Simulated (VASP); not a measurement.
Crystal: YRh2.

```xyz
6
Lattice="0.0000 3.7490 3.7490 3.7490 0.0000 3.7490 3.7490 3.7490 0.0000" Properties=species:S:1:pos:R:3 pbc="T T T"
Y     0.0000    0.0000    0.0000
Y     1.8745    1.8745    1.8745
Rh    4.6863    4.6863    4.6863
Rh    4.6863    2.8117    2.8117
Rh    2.8117    2.8117    4.6863
Rh    2.8117    4.6863    2.8117
```

| Item | Value |
| --- | --- |
| Program | VASP 6.6.1 |
| Task | relaxation of cell and atoms |
| Functional | LDA |
| Potentials or basis | VASP PAW LDA potentials, release 64 (Y_sv, Rh_pv) |
| Cutoff | 500 eV |
| k mesh | 8 × 8 × 8 |
| Occupations | fermi-dirac, width 0.05 eV |
| Spin | no spin polarisation |

At the start: pressure -7.5 GPa; volume 17.56 Å³/atom.

Question: How do energy, volume and symmetry change on relaxing?

Answer: Over 4 steps the energy falls by 18.8 meV/atom and the volume is 16.80 Å³/atom (-4.4 %); space group Fd-3m (No. 227, to 0.1 Å) before and after.

Step by step:
```tsv
step	energy change (eV)	largest force (eV/Å)	pressure (GPa)	volume (Å³)
1	0.0000	0.0000	-7.50	105.38
2	0.2537	0.0000	16.95	93.33
3	-0.1125	0.0000	-0.20	100.87
4	-0.1125	0.0000	-0.01	100.77
```

Final structure:
```xyz
6
Lattice="0.0000 3.6935 3.6935 3.6935 0.0000 3.6935 3.6935 3.6935 0.0000" Properties=species:S:1:pos:R:3 pbc="T T T"
Y     3.6935    0.0000    3.6935
Y     1.8468    1.8468    1.8468
Rh    4.6169    4.6169    4.6169
Rh    4.6169    2.7701    2.7701
Rh    2.7701    2.7701    4.6169
Rh    2.7701    4.6169    2.7701
```

Time and hardware: the LDA cell relaxation behind this (6 atoms in its input) took 18 min of wall time on one MPI rank of virtual AMD Turin. The command was `mpirun -np 1 vasp_std > vasp.out`. The host was shared with other jobs.
